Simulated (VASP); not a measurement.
Here is a VASP 6.6.1 calculation.

File POSCAR:

```
Os
1.0
    2.7086672854      0.0000000000      0.0000000000
   -1.3543336427      2.3457746796      0.0000000000
    0.0000000000      0.0000000000      4.2787645129
Os
2
Direct
    0.3333333333      0.6666666667      0.2500000000
    0.6666666667      0.3333333333      0.7500000000
```

File INCAR.step1:

```
SYSTEM = Os
  PREC = Accurate
  ENCUT = 600
  ISMEAR = 0
  SIGMA = 0.1
  LREAL = .False.
  LASPH = .True.
  NELM = 60
  GGA = PE
  ALGO = Normal
  EDIFF = 1E-4
  LWAVE = .True.
  LCHARG = .False.
```

Contents of INCAR.step2:

```
SYSTEM = Os
  PREC = Accurate
  ENCUT = 600
  EDIFF = 1E-7
  ISMEAR = 0
  SIGMA = 0.1
  LREAL = .False.
  LASPH = .True.
  NELM = 60
  ALGO = Normal
  ISIF = 4
  LWAVE = .False.
  LCHARG = .False.
  METAGGA = R2SCAN
  LMIXTAU = .True.
  IBRION = 2
  NSW = 50
  EDIFFG = -0.01
  ISTART = 1
```

File KPOINTS:

```
Automatic mesh
0
Gamma
  18 18 10
  0 0 0
```

Potentials or basis: VASP PAW PBE potentials, release 64 (Os).

Run with:

```console
$ cat potpaw_PBE.64/Os/POTCAR > POTCAR
$ cp INCAR.step1 INCAR
$ mpirun -np 1 vasp_std > vasp.out
$ cp INCAR.step2 INCAR
$ mpirun -np 1 vasp_std > vasp.out
```

(1) Estimate the band gap on the k mesh.

Results:

(1) zero (bands 8 and 9 overlap by 4.29 eV).

Caveat: spin-orbit coupling is left out, which moves the levels of the heavy elements.

The r2SCAN cell relaxation behind this (2 atoms in its input) took 14 min (wall time) on one MPI rank of Intel Xeon 8259CL. The host was shared, so the time is rough.
